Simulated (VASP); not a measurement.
# WSeS in VASP: single point with PBEsol

Aim: the single point of WSeS with PBEsol.

Everything below comes from runs of VASP 6.6.1. Logs are shortened: lines on timing, memory, paths and dates and some standing lists are left out, and cuts for length are marked.

### Step 1. The cell of the first run

The cell holds a slab with vacuum, 3 atoms: a = 3.174 Å, b = 3.174 Å, c = 24.920 Å, α = 90.00°, β = 90.00°, γ = 120.00°.

### Step 2. Single point, PBEsol

INCAR

```
PREC     = Accurate       # precision mode
ENCUT    = 400            # plane-wave cutoff, eV
EDIFF    = 1E-6           # SCF threshold, eV
ISMEAR   = 0              # smearing method
SIGMA    = 0.04           # smearing width, eV
LREAL    = False          # projectors in reciprocal space
LASPH    = True           # aspherical terms in the spheres
NELM     = 120            # most SCF steps
ALGO     = Normal         # electronic algorithm
ISIF     = 2              # what is computed and relaxed
LWAVE    = False          # write WAVECAR
LCHARG   = False          # write CHGCAR
LDIPOL   = True         
IDIPOL   = 3            
DIPOL    = 0.5 0.5 0.630
GGA      = PS             # functional
NBANDS   = 20             # bands
GGA_COMPAT= False        
NELMDL   = -8
```

KPOINTS

```
regular mesh
0
Gamma
  12 12 1
```

POSCAR

```
WSeS
1.0
    3.1738571020      0.0000000000      0.0000000000
   -1.5869285510      2.7486408783      0.0000000000
    0.0000000000      0.0000000000     24.9200000000
S W Se
1 1 1
Direct
    0.0000000000      0.0000000000      0.5655746432
    0.3333333333      0.6666666667      0.6276127232
    0.0000000000      0.0000000000      0.6966093396
```

Potentials or basis: VASP PAW PBE potentials, release 64 (S, W_sv, Se).

Launch:

```sh
cat potpaw_PBE.64/S/POTCAR potpaw_PBE.64/W_sv/POTCAR potpaw_PBE.64/Se/POTCAR > POTCAR
mpirun -np 1 vasp_std > vasp.out
```

OUTCAR:

```text
PREC = Accurate
   ENCUT = 400
   EDIFF = 1E-6
   ISMEAR = 0
   LREAL = False
   LASPH = True
   NELM = 120
   ISIF = 2
   GGA = PS
   NELMDL = -8

 ion  position               nearest neighbor table
   1  0.000  0.000  0.566-   2 2.40   2 2.40   2 2.40
   2  0.333  0.667  0.628-   1 2.40   1 2.40   1 2.40   3 2.51   3 2.51   3 2.51
   3  0.000  0.000  0.697-   2 2.51   2 2.51   2 2.51

  LATTYP: Found a hexagonal cell.
 ALAT       =     3.1738571020
 C/A-ratio  =     7.8516452377

  Lattice vectors:

 A1 = (   3.1738571020,   0.0000000000,   0.0000000000)
 A2 = (  -1.5869285510,   2.7486408783,   0.0000000000)
 A3 = (   0.0000000000,   0.0000000000,  24.9200000000)

Analysis of symmetry for initial positions (statically):
=====================================================================
 Subroutine PRICEL returns:
 Original cell was already a primitive cell.

 Routine SETGRP: Setting up the symmetry group for a
 hexagonal supercell.

 Subroutine GETGRP returns: Found  6 space group operations
 (whereof  6 operations were pure point group operations)
 out of a pool of 24 trial point group operations.

The static configuration has the point symmetry C_3v.

Analysis of symmetry for dynamics (positions and initial velocities):
=====================================================================
 Subroutine PRICEL returns:
 Original cell was already a primitive cell.

 Routine SETGRP: Setting up the symmetry group for a
 hexagonal supercell.

 Subroutine GETGRP returns: Found  6 space group operations
 (whereof  6 operations were pure point group operations)
 out of a pool of 24 trial point group operations.

The dynamic configuration has the point symmetry C_3v.

 Subroutine INISYM returns: Found  6 space group operations
 (whereof  6 operations are pure point group operations),
 and found     1 'primitive' translations

----------------------------------------------------------------------------------------

                                     Primitive cell

  volume of cell :     217.3969

  direct lattice vectors                    reciprocal lattice vectors
     3.173857102  0.000000000  0.000000000     0.315074046  0.181908086  0.000000000
    -1.586928551  2.748640878  0.000000000     0.000000000  0.363816171  0.000000000
     0.000000000  0.000000000 24.920000000     0.000000000  0.000000000  0.040128411

  length of vectors
     3.173857102  3.173857102 24.920000000     0.363816171  0.363816171  0.040128411

  position of ions in fractional coordinates (direct lattice)
     0.000000000  0.000000000  0.565574643
     0.333333333  0.666666667  0.627612723
     0.000000000  0.000000000  0.696609340
[... 81 lines left out ...]
   TEBEG  =    0.0;   TEEND  =   0.0 temperature during run
   PSTRESS=    0.0 pullay stress
   NELECT =      26.0000    total number of electrons
   NUPDOWN=      -1.0000    fix difference up-down
   EMIN   =  10.00;   EMAX   =-10.00  energy-range for DOS
   EFERMI =   0.00;   METHOD = LEGACY
   ISMEAR =     0;   SIGMA  =   0.04  broadening in eV -4-tet -1-fermi 0-gaus
   EFERMI_NEDOS =   21; number of points for ismear=-14 and -15
   IALGO  =     38    algorithm
   IMIX   =      4    mixing-type and parameters
     AMIX     =   0.40;   BMIX     =  1.00
     AMIX_MAG =   1.60;   BMIX_MAG =  1.00
  volume/ion in A,a.u.               =      72.47       489.02
  Fermi-wavevector in a.u.,A,eV,Ry     =   0.806581  1.524218  8.851588  0.650573
  Thomas-Fermi vector in A             =   1.915041
   LORBIT       =      0    0 simple, 1 ext, 2 COOP (PROOUT), +10 PAW based schemes
   GGA     = PS    functional components
   LHFCALC =     F    Hartree Fock is set to
   AEXX    =    0.0000 exact exchange contribution
   IVDW    =     0    specifies the selected vdW correction
   LEPSILON=     F    determine dielectric tensor
   LRPA    =     F    only Hartree local field effects (RPA)
 non-spin polarized calculation
 Gauss-broadening in eV      SIGMA  =   0.04
  energy-cutoff  :      400.00
  volume of cell :      217.40
 maximum number of plane-waves:      3981
 NGX is ok and might be reduce to    24
   NGX = 11   NGY = 11   NGZ = 81

 dipolmoment           0.000000      0.000000      0.000020 electrons x Angstroem

 number of electron      25.9999999 magnetization

 dipolmoment           0.000000      0.000000     -0.033163 electrons x Angstroem

 Free energy of the ion-electron system (eV)
  ---------------------------------------------------
  ext. energy  EPLUGINS =         0.00000000
  ---------------------------------------------------
  free energy    TOTEN  =       -24.20140643 eV

  energy without entropy =      -24.20140643  energy(sigma->0) =      -24.20140643

 E-fermi :  -2.0506     XC(G=0):  -3.2373

 val. band max:       -2.3594547465   @ k =   0.3333   0.3333   0.0000
 cond. band min:      -0.5897209772   @ k =   0.1667   0.1667   0.0000
 fundamental gap:      1.7697337694
 Fermi energy:        -2.0505995714

 k-point     1 :       0.0000    0.0000    0.0000
  band No.  band energies     occupation
      1     -76.2152      2.00000
      2     -40.5147      2.00000
      3     -40.3013      2.00000
      4     -40.3013      2.00000
      5     -17.3867      2.00000
      6     -15.8213      2.00000
[... 426 lines left out ...]
     19       4.6423      0.00000
     20       6.8126      0.00000

------------------------ aborting loop because EDIFF is reached ----------------------------------------

 vacuum level on the upper side and lower side of the slab       (xc-potential included)        -0.348         0.325

  FORCE on cell =-STRESS in cart. coord.  units (eV):
  Direction    XX          YY          ZZ          XY          YZ          ZX
  --------------------------------------------------------------------------------------
  -------------------------------------------------------------------------------------
  Total        1.0719986      1.0719986      0.1061478      0.0000000      0.0000000      0.0000000
  in kB        7.9004422      7.9004422      0.7822909      0.0000000      0.0000000      0.0000000
  external PRESSURE =       5.5277251 kB  Pullay stress =       0.0000000 kB

 VOLUME and BASIS-vectors are now :
 -----------------------------------------------------------------------------
  energy-cutoff  :      400.00
  volume of cell :      217.40
      direct lattice vectors                 reciprocal lattice vectors
     3.173857102  0.000000000  0.000000000     0.315074046  0.181908086  0.000000000
    -1.586928551  2.748640878  0.000000000     0.000000000  0.363816171  0.000000000
     0.000000000  0.000000000 24.920000000     0.000000000  0.000000000  0.040128411

 POSITION                                       TOTAL-FORCE (eV/Angst)
 -----------------------------------------------------------------------------------
      0.00000      0.00000     14.09412        -0.000000     -0.000000     -0.020222
     -0.00000      1.83243     15.64011         0.000000      0.000000     -0.038822
      0.00000      0.00000     17.35950        -0.000000     -0.000000      0.059043
 -----------------------------------------------------------------------------------
    total drift:                                0.000000     -0.000000     -0.000037

  FREE ENERGIE OF THE ION-ELECTRON SYSTEM (eV)
  ---------------------------------------------------
  free  energy   TOTEN  =       -24.2014064320 eV

  energy  without entropy=      -24.2014064320  energy(sigma->0) =      -24.20140643

 vacuum level on the upper side and lower side of the slab         2.639         3.341
```

OSZICAR:

```text
N       E                     dE             d eps       ncg     rms          rms(c)
DAV:   1     0.162770864755E+03    0.16277E+03   -0.12080E+04   912   0.835E+02
DAV:   2    -0.111870608911E+02   -0.17396E+03   -0.16983E+03  1052   0.218E+02
DAV:   3    -0.251042761027E+02   -0.13917E+02   -0.13835E+02  1032   0.616E+01
[... 19 lines left out ...]
DAV:  23    -0.242013934981E+02   -0.79926E-05   -0.18102E-07   740   0.248E-03    0.132E-03
DAV:  24    -0.242014018047E+02   -0.83067E-05   -0.17964E-07   704   0.120E-03    0.590E-04
DAV:  25    -0.242014046380E+02   -0.28332E-05   -0.52538E-08   696   0.618E-04    0.208E-04
DAV:  26    -0.242014062606E+02   -0.16226E-05   -0.55333E-08   648   0.520E-04    0.147E-04
DAV:  27    -0.242014064320E+02   -0.17145E-06   -0.24356E-09   572   0.167E-04
   1 F= -.24201406E+02 E0= -.24201406E+02  d E =-.401463E-29
```

stdout:

```text
POSCAR found type information on POSCAR S W Se
 POSCAR found :  3 types and       3 ions
 scaLAPACK will be used
 -----------------------------------------------------------------------------
|                                                                             |
|                                                                             |
|     You enforced a specific xc type in the INCAR file but a different       |
|     I HOPE YOU KNOW WHAT YOU ARE DOING!                                     |
|                                                                             |
 -----------------------------------------------------------------------------

 LDA part: xc-table for (Slater+PW92), standard interpolation
 POSCAR, INCAR and KPOINTS ok, starting setup
 FFT: planning ... GRIDC
 FFT: planning ... GRID_SOFT
 FFT: planning ... GRID
 WAVECAR not read
 entering main loop
```

Wall time 2.7 min (1 thread of Intel Xeon 8481C, shared host); peak memory 0.32 GiB.

Results:

* Free energy: -24.2014 eV
* Largest force: 0.059 eV/Å
* Band gap on the k mesh: 1.77 eV (least direct gap 1.98 eV)

Forces on the atoms (eV/Å):
```
S    0.000  0.000 -0.020
W    0.000  0.000 -0.039
Se   0.000  0.000  0.059
```

Caveat: the PAW data sets were made with another functional, which shifts forces and pressure a little; spin-orbit coupling is left out, which moves the levels of the heavy elements.
